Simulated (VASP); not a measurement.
Here is a VASP 6.6.1 calculation.

INCAR

```
SYSTEM = AlNi
ALGO = Fast
EDIFF = 1E-6
ENCUT = 520
GGA = PS
ISIF = 2
ISMEAR = 0
LASPH = .True.
LCHARG = .False.
LREAL = .False.
LWAVE = .False.
NBANDS = 14
NELM = 100
PREC = Accurate
SIGMA = 0.15
```

File KPOINTS:

```
k-points
0
Gamma
  16 16 16
  0 0 0
```

Contents of POSCAR:

```
AlNi
1.0
    2.0548796087     -2.0548250032      0.0000000000
    2.0548796087      2.0548250032      0.0000000000
    0.0000000000      0.0000000000      2.9454000000
Al Ni
1 1
Direct
    0.0000000000      0.0000000000      0.0000000000
    0.5000000000      0.5000000000      0.5000000000
```

Potentials or basis: VASP PAW PBE potentials, release 64 (Al, Ni).

The run is started by

```sh
$ cat potpaw_PBE.64/Al/POTCAR potpaw_PBE.64/Ni/POTCAR > POTCAR
$ mpirun -np 1 vasp_std > vasp.out
```

Problem. Predict the band gap on the k mesh.

Solution. Zero (an odd number of electrons rules out a gap without spin polarisation).

Problem. What does it give for the pressure?

Solution. -9.1 GPa.

Stress tensor (GPa, compression positive):
```
-8.83  0.00  0.00
 0.00 -8.82  0.00
 0.00  0.00 -9.73
```

Caveat: the cell stands under tension; the PAW data sets were made with another functional, which shifts forces and pressure a little. Spin polarisation is off, so any magnetic state and its effect on volume and gap are missing.

The PBEsol single point behind this (2 atoms in its input) took 77 s on one MPI rank of Intel Xeon 6975P-C (Granite Rapids). The host was shared with other jobs.
